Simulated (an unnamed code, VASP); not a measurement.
**Ni: VASP beside the unnamed code**

Contents of INCAR:

```
SYSTEM = Ni
PREC = Accurate ; ENCUT = 520
EDIFF = 1E-6 ; ISMEAR = -1
SIGMA = 0.05 ; LREAL = .FALSE.
LASPH = .TRUE. ; NELM = 150
ALGO = Normal ; ISIF = 2
LWAVE = .FALSE. ; LCHARG = .FALSE.
ISPIN = 2 ; MAGMOM = 1 1 1 1 1 1
LORBIT = 11 ; LMAXMIX = 4
LDIPOL = .TRUE. ; IDIPOL = 3
DIPOL = 0.5 0.5 0.500 ; GGA = PE
NBANDS = 43 ; KPAR = 2
```

File KPOINTS:

```
regular mesh
0
G
  19 19 1
  0 0 0
```

POSCAR

```
Ni
1.0
    2.4880369585      0.0000000000      0.0000000000
   -1.2440184792      2.1547032116      0.0000000000
    0.0000000000      0.0000000000     17.0974000000
Ni
6
Direct
    0.1666666667      0.3333333333      0.2047086361
    0.5000000000      1.0000000000      0.3218753585
    0.8333333333      0.6666666667      0.4405149211
    0.1666666667      0.3333333333      0.5594796140
    0.5000000000      1.0000000000      0.6781215797
    0.8333333333      0.6666666667      0.7952913639
```

Input for the unnamed code:

```yaml
crystal:
  lattice:
    - [2.4880369585, 0.0, 0.0]
    - [-1.2440184792, 2.1547032116, 0.0]
    - [0.0, 0.0, 17.0974]
  atoms:
    - { symbol: Ni, position: [0.1666666667, 0.3333333333, 0.2047086361], spin: 1.0 }
    - { symbol: Ni, position: [0.5, 1.0, 0.3218753585], spin: 1.0 }
    - { symbol: Ni, position: [0.8333333333, 0.6666666667, 0.4405149211], spin: 1.0 }
    - { symbol: Ni, position: [0.1666666667, 0.3333333333, 0.559479614], spin: 1.0 }
    - { symbol: Ni, position: [0.5, 1.0, 0.6781215797], spin: 1.0 }
    - { symbol: Ni, position: [0.8333333333, 0.6666666667, 0.7952913639], spin: 1.0 }
magnetization:
  spin_polarized: true
kpoints:
  mp_grid: { grid: [19, 19, 1] }
scf:
  occupations: { method: fermi_dirac, width: 0.05 }
hamiltonian:
  xc: pbe
  pseudopotentials: { kind: paw }
output:
  forces: true
  stress: true
  eigenvalues: true
efield:
  axis: 3
  amplitude: 0
  dipole_correction: true
```

Alike in both runs: task single point; functional PBE; k mesh 19 × 19 × 1; occupations fermi-dirac, width 0.05 eV; collinear spin.

|  | VASP | unnamed code |
| --- | --- | --- |
| version | VASP 6.6.1 | unnamed code |
| potentials or method | VASP PAW PBE potentials, release 64 (Ni) | PAW with the unnamed code's default frozen-core files, scalar-relativistic |
| plane-wave cutoff (eV) | 520 | 420 |
| valence electrons in the cell | 60 | 108 |

|  | VASP | unnamed code | unnamed code less VASP |
| --- | --- | --- | --- |
| net moment per atom (μB) | 0.65 | 0.66 | +0.014 |
| size of the moment on the site where the two differ most (μB) | 0.67 | 0.72 | +0.046 |

Site moments also hang on the region over which each program counts them. VASP's potentials hold 60 valence electrons a cell and the unnamed code's 108, so a difference there can come from the potentials and not from the codes. The unnamed code's warnings: vacuum density over bound.

How long it took:

|  | VASP | unnamed code |
| --- | --- | --- |
| wall time | not given | 27 s |
| run on | 2 cores (one MPI rank each) | 3 threads |
| processor | Intel Xeon Platinum 8259CL (Skylake/Cascade Lake) | Intel Xeon 6975P-C (Granite Rapids) |
| launch command | `mpirun -np 2 vasp_std > vasp.out` | `dft run input.yaml --threads 3 --pin off --max-ram 9216MiB --backend cpu --events-out ev --progress --plain --runs-dir out` |

Each time is that of a single run on a shared host, so it is rough. A run may also have computed things that aren't shown. The unnamed code was a development build. These times show the scale of the cost.
